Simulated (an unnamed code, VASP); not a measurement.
**AlH9C3 in VASP and in the unnamed code**

Contents of INCAR:

```
SYSTEM = AlH9C3
  PREC = Accurate
  ENCUT = 520
  EDIFF = 1E-6
  ISMEAR = 0
  SIGMA = 0.005
  LREAL = .FALSE.
  LASPH = .TRUE.
  NELM = 120
  ALGO = Normal
  ISIF = 2
  LWAVE = .FALSE.
  LCHARG = .TRUE.
  GGA = PE
  LELF = .TRUE.
  LVHAR = .TRUE.
  NBANDS = 24
  GGA_COMPAT = .FALSE.
  NELMDL = -8
```

Contents of KPOINTS:

```
Automatic mesh
0
G
  1 1 1
  0 0 0
```

The input POSCAR:

```
AlH9C3
1.0
   15.2819854619      0.0000000000      0.0000000000
    0.0000000000     15.7819854619      0.0000000000
    0.0000000000      0.0000000000     16.2819854619
Al C H
1 3 9
Direct
    0.5030010100      0.5042446800      0.4995358600
    0.5508926600      0.4198296900      0.5761601800
    0.3985587400      0.5690779800      0.5316563800
    0.5566754000      0.5232114800      0.3913249400
    0.6074677600      0.3853827500      0.5513065400
    0.5715430000      0.4496455500      0.6341931900
    0.5009438900      0.3725909300      0.5930763100
    0.3884644000      0.6260650100      0.4940532300
    0.3394204000      0.5296562000      0.5247671300
    0.4004666100      0.5885443900      0.5965148100
    0.5116584800      0.5038907800      0.3418117400
    0.6180211600      0.4880818100      0.3824533900
    0.5703856000      0.5908449900      0.3807370500
```

Input for the unnamed code:

```yaml
crystal:
  lattice:
    - [15.2819854619, 0.0, 0.0]
    - [0.0, 15.7819854619, 0.0]
    - [0.0, 0.0, 16.2819854619]
  atoms:
    - { symbol: Al, position: [0.50300101, 0.50424468, 0.49953586] }
    - { symbol: C, position: [0.55089266, 0.41982969, 0.57616018] }
    - { symbol: C, position: [0.39855874, 0.56907798, 0.53165638] }
    - { symbol: C, position: [0.5566754, 0.52321148, 0.39132494] }
    - { symbol: H, position: [0.60746776, 0.38538275, 0.55130654] }
    - { symbol: H, position: [0.571543, 0.44964555, 0.63419319] }
    - { symbol: H, position: [0.50094389, 0.37259093, 0.59307631] }
    - { symbol: H, position: [0.3884644, 0.62606501, 0.49405323] }
    - { symbol: H, position: [0.3394204, 0.5296562, 0.52476713] }
    - { symbol: H, position: [0.40046661, 0.58854439, 0.59651481] }
    - { symbol: H, position: [0.51165848, 0.50389078, 0.34181174] }
    - { symbol: H, position: [0.61802116, 0.48808181, 0.38245339] }
    - { symbol: H, position: [0.5703856, 0.59084499, 0.38073705] }
hamiltonian:
  xc: pbe
kpoints:
  mp_grid: { grid: [1, 1, 1] }
scf:
  occupations: { method: gaussian, width: 0.005 }
  max_iter: 140
  lower_state_search: "off"
output:
  forces: true
```

Alike in both runs: task single point; functional PBE; k mesh 1 × 1 × 1; occupations gaussian, width 0.005 eV; no spin polarisation.

```csv
,VASP,unnamed code
version,VASP 6.6.1,unnamed code
potentials or method,"VASP PAW PBE potentials, release 64 (Al, C, H)","scalar-relativistic, plane waves, PAW"
plane-wave cutoff (eV),520,420
valence electrons in the cell,24,24
```

```tsv
	VASP	unnamed code	unnamed code less VASP
rms of the force components (eV/Å)	0.014	0.009	-0.0056
```

Atom by atom the forces differ by 0.014 eV/Å (rms over components). With one functional, cell and mesh, what is left measures potentials, basis and numerics.

Cost of the runs:

- unnamed code: 4.3 s of wall time on 1 NVIDIA H100 GPU, with 2 threads of an AMD EPYC 7R13 (Zen 3).

Each run was timed once on a shared host, so it is rough. A run may also have computed things that aren't shown. The unnamed code was a development build.
